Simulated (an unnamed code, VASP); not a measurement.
Two plane-wave programs on GaAs

```
Ga As
1.0
     0.00000    2.69589    2.69589
     2.69589    0.00000    2.69589
     2.69589    2.69589    0.00000
Ga As
1 1
Direct
  0.00000 0.00000 0.00000
  0.50000 0.50000 0.50000
```

Alike in both runs: task relaxation of cell and atoms; functional PBE0; k mesh 5 × 5 × 5; occupations fermi-dirac, width 0.05 eV; no spin polarisation.

|  | VASP | unnamed code |
| --- | --- | --- |
| version | VASP 6.6.1 | unnamed code |
| potentials or method | VASP PAW PBE potentials, release 64 (Ga_d, As) | unnamed-code PAW |
| plane-wave cutoff (eV) | 600 | 420 |
| valence electrons in the cell | 18 | 28 |

```tsv
	VASP	unnamed code	unnamed code less VASP
gap on the k mesh at the Fermi level, each at its own relaxed structure (eV)	none	none	-
relaxed volume (Å³/atom)	18.80	18.84	+0.043
relaxed length of the cell vector where the two differ most in proportion (Å)	3.760	3.763	+0.0029
```

A gap of «none» marks a metal or a gap that the smearing closes. VASP's potentials hold 18 valence electrons a cell and the unnamed code's 28, so a difference there can come from the potentials and not from the codes.

The k mesh is coarse, so the values compare programs but aren't converged. Noted on the unnamed code's run: the plane-wave basis is chosen anew once the cell has moved, so the energies of steps on either side of that aren't comparable.

Cost of the runs:

- unnamed code: 63 s of wall time on 1 NVIDIA H100 GPU, with 2 threads of an AMD EPYC 7R13 (Zen 3).

Each run was timed once on a shared host, so it is rough. The unnamed code's time covers its whole relaxation, of 5 steps. The unnamed code was a development build.
